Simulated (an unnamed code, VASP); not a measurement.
**Mg in VASP and in the unnamed code**

```xyz
1
Lattice="-1.4765 1.4765 1.4913 1.4765 -1.4765 1.4913 1.4765 1.4765 -1.4913" Properties=species:S:1:pos:R:3 pbc="T T T"
Mg    0.0000    0.0000    0.0000
```

Change from the starting cell: zz strain of +1 %, PAW files.

Alike in both runs: task electric field gradients; functional PBE; k mesh 16 × 16 × 16; occupations fermi-dirac, width 0.05 eV; no spin polarisation.

```csv
,VASP,unnamed code
version,VASP 6.6.1,unnamed code
potentials or method,"VASP PAW PBE potentials, release 64 (Mg)","PAW with the unnamed code's default frozen-core files, scalar-relativistic"
plane-wave cutoff (eV),520,420
valence electrons in the cell,2,10
```

The unnamed code gave:

```
pressure (GPa)                                                : 60.4
traceless stress, the component that is largest in VASP (GPa) : -0.49
size of Vzz on the site where it differs most (V/Å²)          : 0.6
```

**Question.** Which values does VASP return?

**Answer.** Pressure (GPa): 61.1; traceless stress, the component that is largest in VASP (GPa): -0.51; size of Vzz on the site where it differs most (V/Å²): 0.6.

Both programs put the cell under a high pressure, so it lies far from rest at this level. VASP's potentials hold 2 valence electrons a cell and the unnamed code's 10, so a difference there can come from the potentials and not from the codes.

Noted on VASP's run: the cell as given lies far from equilibrium.

Run times:

|  | VASP | unnamed code |
| --- | --- | --- |
| wall time | not given | 2.3 s |
| run on | 1 core | 1 thread |
| processor | Intel Xeon Platinum 8375C (Ice Lake) | Arm Neoverse V2 |
| launch command | `mpirun -np 1 vasp_std > vasp.out` | `dft run input.yaml --threads 1 --pin off --max-ram 3072MiB --backend cpu --events-out ev --progress --plain --runs-dir out` |

Each time is that of a single run on a shared host, so it is rough. A run may also have computed things that aren't shown. The unnamed code was a development build.
